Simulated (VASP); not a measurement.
**Hf7ClO15 (a cell with a defect): single point with PBE**

Hf7ClO15 (a cell with a defect):

```
CELL_PARAMETERS angstrom
-0.89291 5.21249 5.27760
4.26871 0.00000 5.27256
5.16162 5.21249 -0.00503
ATOMIC_POSITIONS crystal
Hf 0.44331 0.27493 0.02467
Hf 0.94851 0.78958 0.50195
Hf 0.02686 0.77714 0.93827
Hf 0.47949 0.28635 0.48397
Hf 0.08503 0.20570 0.48054
Hf 0.54702 0.79524 0.93320
Hf 0.01713 0.22297 0.04237
O 0.12560 0.85075 0.61104
O 0.67164 0.33270 0.11291
O 0.10169 0.42466 0.13816
O 0.62656 0.94455 0.62192
O 0.36289 0.64660 0.93061
O 0.89020 0.15694 0.37748
O 0.39830 0.12664 0.35260
O 0.89105 0.59865 0.85559
O 0.30855 0.99997 0.10551
O 0.07293 0.12110 0.79355
O 0.59314 0.52077 0.21040
O 0.17862 0.48511 0.46311
O 0.70401 0.99140 0.95447
O 0.36926 0.32636 0.76371
O 0.96162 0.88971 0.18657
Cl 0.72809 0.52704 0.55459
```

```
Program             : VASP 6.6.1
Task                : single point
Functional          : PBE
Potentials or basis : VASP PAW PBE potentials, release 64 (Hf_pv, O, Cl)
Cutoff              : 520 eV
k mesh              : 1 × 1 × 1
Occupations         : fermi-dirac, width 0.01 eV
Spin                : no spin polarisation
```

- Largest force: 0.569 eV/Å

Forces in eV/Å, atoms in the order of the input:
```
Hf   0.057  0.137 -0.550
Hf   0.110  0.087  0.092
Hf  -0.142 -0.142  0.090
Hf   0.077 -0.182 -0.496
Hf  -0.265  0.068 -0.085
Hf  -0.279  0.079 -0.068
Hf   0.095  0.083 -0.257
O    0.386 -0.005 -0.220
O   -0.341 -0.068 -0.037
O   -0.198  0.157  0.157
O    0.087  0.094  0.144
O    0.109 -0.038 -0.033
O   -0.152  0.024  0.202
O    0.064 -0.240  0.295
O    0.141 -0.169  0.081
O    0.054 -0.072 -0.017
O   -0.007 -0.106  0.186
O    0.230  0.014  0.203
O   -0.118  0.057  0.082
O    0.164 -0.129  0.235
O   -0.155  0.192  0.324
O    0.003  0.154 -0.210
Cl   0.078  0.005 -0.115
```

Levels at points of the mesh, in eV from the Fermi level:
```csv
k point,band 80,band 81,band 82,band 83,band 84,band 85,band 86,band 87,band 88,band 89
"(0.00, 0.00, 0.00)",-0.89,-0.75,-0.69,-0.51,-0.29,2.82,4.16,4.35,4.60,4.68
```

Run time: 78 s on 1 thread of Intel Xeon 8481C, on a shared host, peak memory 0.39 GiB.

Caveat: the k points lie up to 1.11 Å⁻¹ apart, too coarse for converged energies, forces and pressures; the cell carries a net charge on a neutralising background, which shifts energy and pressure; the cell is charged against a uniform background, so pressure and absolute levels hang on convention; spin-orbit coupling is left out, which moves the levels of the heavy elements.
